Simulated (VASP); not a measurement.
# ReHg (P1) in VASP: single point with r2SCAN

Aim: the single point of ReHg with r2SCAN.

Everything below comes from runs of VASP 6.6.1. Logs are shortened: lines on timing, memory, paths and dates and some standing lists are left out, and cuts for length are marked.

### 1 The cell of the first run

The typed cell holds 2 atoms: a = 3.724 Å, b = 3.459 Å, c = 3.545 Å, α = 89.68°, β = 92.26°, γ = 92.36°.

### 2 Single point, r2SCAN

POSCAR

```
ReHg
1.0
    3.7224210000     -0.0736720000     -0.0715860000
   -0.0736720000      3.4585860000      0.0089770000
   -0.0715860000      0.0089770000      3.5446600000
Hg Re
1 1
Direct
    0.0904950000      0.9116780000      0.0499200000
    0.5117890000      0.5195900000      0.5115010000
```

INCAR.step1

```
PREC = Accurate ; ENCUT = 660
ISMEAR = -1 ; SIGMA = 0.1
LREAL = False ; LASPH = True
NELM = 120 ; NBANDS = 16
GGA = PE ; ALGO = Normal
EDIFF = 1E-5 ; LWAVE = True
LCHARG = False ; GGA_COMPAT = False
```

INCAR.step2

```
PREC = Accurate ; ENCUT = 660
EDIFF = 1E-6 ; ISMEAR = -1
SIGMA = 0.1 ; LREAL = False
LASPH = True ; NELM = 120
ALGO = Normal ; ISIF = 2
LWAVE = False ; LCHARG = False
METAGGA = R2SCAN ; LMIXTAU = True
NBANDS = 16 ; ISTART = 1
GGA_COMPAT = False
```

KPOINTS

```
Automatic mesh
0
Gamma
  5 5 5
  0.5 0 0
```

Potentials or basis: VASP PAW PBE potentials, release 64 (Hg, Re).

Run with:

```sh
cat potpaw_PBE.64/Hg/POTCAR potpaw_PBE.64/Re/POTCAR > POTCAR
cp INCAR.step1 INCAR
mpirun -np 1 vasp_std > vasp.out
cp INCAR.step2 INCAR
mpirun -np 1 vasp_std > vasp.out
```

OUTCAR:

```text
PREC = Accurate
   ENCUT = 660
   EDIFF = 1E-6
   ISMEAR = -1
   LREAL = False
   LASPH = True
   NELM = 120
   ISIF = 2
   METAGGA = R2SCAN
   ISTART = 1

 ion  position               nearest neighbor table
   1  0.090  0.912  0.050-   2 2.63   2 2.90   2 3.02   2 3.03   2 3.10   2 3.23   2 3.53   2 3.57

   2  0.512  0.520  0.512-   1 2.63   1 2.90   1 3.02   1 3.03   1 3.10   1 3.23   1 3.53   1 3.57

  LATTYP: Found a triclinic cell.
 ALAT       =     3.4593822092
 B/A-ratio  =     1.4279204941
 C/A-ratio  =     1.0764459890
 COS(alpha) =     0.0004783523
 COS(beta)  =     0.0411174044
 COS(gamma) =     0.6963314820

  Lattice vectors:

 A1 = (  -0.0736720000,   3.4585860000,   0.0089770000)
 A2 = (  -0.0020860000,   3.4496090000,  -3.5356830000)
 A3 = (  -3.7224210000,   0.0736720000,   0.0715860000)

Analysis of symmetry for initial positions (statically):
=====================================================================
 Subroutine PRICEL returns:
 Original cell was already a primitive cell.

 Routine SETGRP: Setting up the symmetry group for a
 triclinic supercell.

 Subroutine GETGRP returns: Found  1 space group operations
 (whereof  1 operations were pure point group operations)
 out of a pool of  2 trial point group operations.

The static configuration has the point symmetry C_1 .

Analysis of symmetry for dynamics (positions and initial velocities):
=====================================================================
 Subroutine PRICEL returns:
 Original cell was already a primitive cell.

 Routine SETGRP: Setting up the symmetry group for a
 triclinic supercell.

 Subroutine GETGRP returns: Found  1 space group operations
 (whereof  1 operations were pure point group operations)
 out of a pool of  2 trial point group operations.

The dynamic configuration has the point symmetry C_1 .

 Subroutine INISYM returns: Found  1 space group operations
 (whereof  1 operations are pure point group operations),
 and found     1 'primitive' translations

----------------------------------------------------------------------------------------

                                     Primitive cell

  volume of cell :      45.5979
[... 82 lines left out ...]
   ICHARG =      0    charge: 1-file 2-atom 10-const
   ISPIN  =      1    spin polarized calculation?
   LNONCOLLINEAR =      F non collinear calculations
   LSORBIT =      F    spin-orbit coupling
   LASPH  =      T    aspherical Exc in radial PAW
   ENCUT  =  660.0 eV  48.51 Ry    6.96 a.u.   7.80  7.25  7.43*2*pi/ulx,y,z
   NELM   =    120;   NELMIN=  2; NELMDL=  0     # of ELM steps
   EDIFF  = 0.1E-05   stopping-criterion for ELM
   LREAL  =      F    real-space projection
   EDIFFG = 0.1E-04   stopping-criterion for IOM
   NSW    =      0    number of steps for IOM
   IBRION =     -1    ionic relax: 0-MD 1-quasi-New 2-CG
   NFREE  =      0    steps in history (QN), initial steepest desc. (CG)
   ISIF   =      2    stress and relaxation
   ISYM   =      2    0-nonsym 1-usesym 2-fastsym
   POTIM  = 0.5000    time-step for ionic-motion
   TEBEG  =    0.0;   TEEND  =   0.0 temperature during run
   PSTRESS=    0.0 pullay stress
   NELECT =      19.0000    total number of electrons
   NUPDOWN=      -1.0000    fix difference up-down
   EMIN   =  10.00;   EMAX   =-10.00  energy-range for DOS
   EFERMI =   0.00;   METHOD = LEGACY
   ISMEAR =    -1;   SIGMA  =   0.10  broadening in eV -4-tet -1-fermi 0-gaus
   EFERMI_NEDOS =   21; number of points for ismear=-14 and -15
   IALGO  =     38    algorithm
   IMIX   =      4    mixing-type and parameters
     AMIX     =   0.40;   BMIX     =  1.00
     AMIX_MAG =   1.60;   BMIX_MAG =  1.00
  volume/ion in A,a.u.               =      22.80       153.85
  Fermi-wavevector in a.u.,A,eV,Ry     =   1.222769  2.310698 20.342943  1.495164
  Thomas-Fermi vector in A             =   2.357904
   LORBIT       =      0    0 simple, 1 ext, 2 COOP (PROOUT), +10 PAW based schemes
   METAGGA = R2SCAN    functional components
   LHFCALC =     F    Hartree Fock is set to
   AEXX    =    0.0000 exact exchange contribution
   IVDW    =     0    specifies the selected vdW correction
   LEPSILON=     F    determine dielectric tensor
   LRPA    =     F    only Hartree local field effects (RPA)
 non-spin polarized calculation
  energy-cutoff  :      660.00
  volume of cell :       45.60
 maximum number of plane-waves:      1771
   NGX = 15   NGY = 15   NGZ = 15

 number of electron      18.9999999 magnetization

 Free energy of the ion-electron system (eV)
  ---------------------------------------------------
  ext. energy  EPLUGINS =         0.00000000
  ---------------------------------------------------
  free energy    TOTEN  =       -97.42028721 eV

  energy without entropy =      -97.30329452  energy(sigma->0) =      -97.36179086

 E-fermi :   3.0845     XC(G=0): -12.0380

 val. band max:        3.0770225385   @ k =   0.3000   0.4000   0.2000
 cond. band min:       3.0970109551   @ k =   0.3000   0.2000   0.2000
 fundamental gap:      0.0199884166
 Fermi energy:         3.0845258007

 k-point     1 :       0.1000   -0.0000   -0.0000
  band No.  band energies     occupation
      1      -5.4931      2.00000
      2      -4.6576      2.00000
      3      -4.5406      2.00000
      4      -4.1187      2.00000
      5      -3.8465      2.00000
      6      -3.7139      2.00000
[... 433 lines left out ...]
      3      -4.1043      2.00000
      4      -4.0813      2.00000
      5      -4.0019      2.00000
      6      -2.2053      2.00000
[... 8 lines left out ...]
     15      11.8451      0.00000
     16      14.4029      0.00000

 [... further k-points ...]

------------------------ aborting loop because EDIFF is reached ----------------------------------------

  FORCE on cell =-STRESS in cart. coord.  units (eV):
  Direction    XX          YY          ZZ          XY          YZ          ZX
  --------------------------------------------------------------------------------------
  -------------------------------------------------------------------------------------
  Total       -5.4271362     -6.8718238     -5.6982867     -1.1681156     -0.8240396      1.2287183
  in kB     -190.6937719   -241.4558904   -200.2212103    -41.0441810    -28.9543531     43.1735853
  external PRESSURE =    -210.7902909 kB  Pullay stress =       0.0000000 kB

 VOLUME and BASIS-vectors are now :
 -----------------------------------------------------------------------------
  energy-cutoff  :      660.00
  volume of cell :       45.60
      direct lattice vectors                 reciprocal lattice vectors
     3.722421000 -0.073672000 -0.071586000     0.268859579  0.005712973  0.005415272
    -0.073672000  3.458586000  0.008977000     0.005712973  0.289258797 -0.000617184
    -0.071586000  0.008977000  3.544660000     0.005415272 -0.000617184  0.282225432

 POSITION                                       TOTAL-FORCE (eV/Angst)
 -----------------------------------------------------------------------------------
      0.26612      3.14690      0.17866        -1.146774      0.781693     -0.855187
      1.83020      1.76393      1.78112         1.146774     -0.781693      0.855187
 -----------------------------------------------------------------------------------
    total drift:                                0.000419      0.000243      0.000293

  FREE ENERGIE OF THE ION-ELECTRON SYSTEM (eV)
  ---------------------------------------------------
  free  energy   TOTEN  =       -97.4202872076 eV

  energy  without entropy=      -97.3032945162  energy(sigma->0) =      -97.36179086
```

Wall time 2.9 min (1 thread of Intel Xeon 8481C, shared host); peak memory 0.22 GiB.

Results:

* Free energy: -97.4203 eV
* Pressure: -21.1 GPa
* Largest force: 1.630 eV/Å
* Band gap on the k mesh: zero (an odd number of electrons rules out a gap without spin polarisation)

Forces on the atoms (eV/Å):
```
Hg  -1.147  0.782 -0.855
Re   1.147 -0.782  0.855
```

Caveat: the k points lie up to 0.36 Å⁻¹ apart, too coarse for converged energies and pressures of a metal; the PAW data sets were made with another functional, which shifts forces and pressure a little; spin-orbit coupling is left out, which moves the levels of the heavy elements.
